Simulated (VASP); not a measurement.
# In3BAs4: single point with PBE

The system is In3BAs4.

```
CELL_PARAMETERS angstrom
6.84259 -2.05656 0.05826
6.84259 2.05656 0.05826
-1.18419 0.00000 7.11795
ATOMIC_POSITIONS crystal
B 0.99834 0.99834 0.98961
In 0.49975 0.49975 0.50004
In 0.25540 0.25540 0.77008
In 0.74301 0.74301 0.23108
As 0.54670 0.54670 0.13878
As 0.05839 0.05839 0.73588
As 0.84440 0.84440 0.94813
As 0.30403 0.30403 0.43640
```

```json
{"Program": "VASP 6.6.1", "Task": "single point", "Functional": "PBE", "Potentials or basis": "VASP PAW PBE potentials, release 64 (B, In_d, As)", "Cutoff": "520 eV", "k mesh": "6 × 6 × 4", "Occupations": "fermi-dirac, width 0.02 eV", "Spin": "no spin polarisation", "Dipole correction": "no", "Further INCAR settings": "ALGO = Normal; EDIFF = 1e-06; NBANDS = 41"}
```

```json
{
  "Pressure": "0.1 GPa",
  "Largest force": "0.029 eV/Å",
  "Band gap on the k mesh": "0.04 eV"
}
```

Forces on the atoms (eV/Å):
```
B    0.016  0.000  0.025
In   0.002  0.000 -0.001
In  -0.002  0.000 -0.001
In  -0.004  0.000 -0.004
As   0.003  0.000  0.002
As   0.014  0.000 -0.017
As  -0.028  0.000 -0.005
As  -0.001  0.000  0.000
```

Levels at points of the mesh, in eV from the valence-band top:
```csv
k point,band 29,band 30,band 31,band 32,band 33,band 34
"(0.00, 0.00, 0.00)",-0.76,-0.39,-0.14,0.09,0.65,1.41
"(0.50, 0.00, 0.00)",-2.49,-1.76,-1.59,2.00,2.36,2.57
"(0.50, 0.50, 0.00)",-0.82,-0.52,-0.37,0.10,0.81,1.42
"(0.00, 0.00, 0.50)",-1.21,-0.97,-0.66,0.81,1.87,2.39
"(0.50, 0.00, 0.50)",-1.72,-1.26,-1.07,0.41,1.17,1.28
"(0.50, 0.50, 0.50)",-1.42,-0.70,-0.41,0.43,1.90,2.10
```

Run time: 8.6 min on 1 thread of Intel(R) Xeon(R) Platinum 8488C (Sapphire Rapids), with other jobs on the host, peak memory 0.6 GiB.

Caveat: semilocal functionals underestimate gaps, and a narrow one can read as zero; spin-orbit coupling is left out, which moves the levels of the heavy elements. A k mesh can miss the band edges.
